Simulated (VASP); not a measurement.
Here is a VASP 6.6.1 calculation.

The input INCAR:

```
  PREC = Accurate
  ENCUT = 500
  EDIFF = 1E-6
  ISMEAR = 0
  SIGMA = 0.2
  LREAL = F
  LASPH = T
  NELM = 120
  ALGO = Normal
  ISIF = 2
  LWAVE = F
  LCHARG = F
  GGA = PE
  NBANDS = 33
  GGA_COMPAT = F
```

File KPOINTS:

```
Automatic mesh
0
Gamma
  4 4 3
```

The input POSCAR:

```
Si2Sn3
1.0
    4.0946292667      0.0000000000      0.0000000000
    0.0000000000      4.0946292667      0.0000000000
    0.0000000000      0.0000000000      7.3734467089
Si Sn
2 3
Direct
    0.5000000000      0.0000000000      0.2690662842
    0.0000000000      0.5000000000      0.7309337158
    0.0000000000      0.0000000000      0.0000000000
    0.5000000000      0.0000000000      0.6528609658
    0.0000000000      0.5000000000      0.3471390342
```

Potentials or basis: VASP PAW PBE potentials, release 64 (Si, Sn_d).

Launch:

```sh
$ cat potpaw_PBE.64/Si/POTCAR potpaw_PBE.64/Sn_d/POTCAR > POTCAR
$ mpirun -np 1 vasp_std > vasp.out
```

What does it give for the band gap on the k mesh?

Zero (bands 25 and 26 overlap by 3.66 eV).

Estimate the largest force.

0.025 eV/Å.

Predict the pressure.

0.0 GPa.

Forces in eV/Å, atoms in the order of the input:
```
Si   0.000  0.000  0.020
Si   0.000  0.000 -0.020
Sn   0.000  0.000  0.000
Sn   0.000  0.000 -0.025
Sn   0.000  0.000  0.025
```

Caveat: the k points lie up to 0.38 Å⁻¹ apart, too coarse for converged energies and pressures of a metal; spin-orbit coupling is left out, which moves the levels of the heavy elements.

Time and hardware: the PBE single point behind this (5 atoms in its input) took 52 s of wall time on one MPI rank of Intel Xeon 8481C. The host was shared with other jobs.
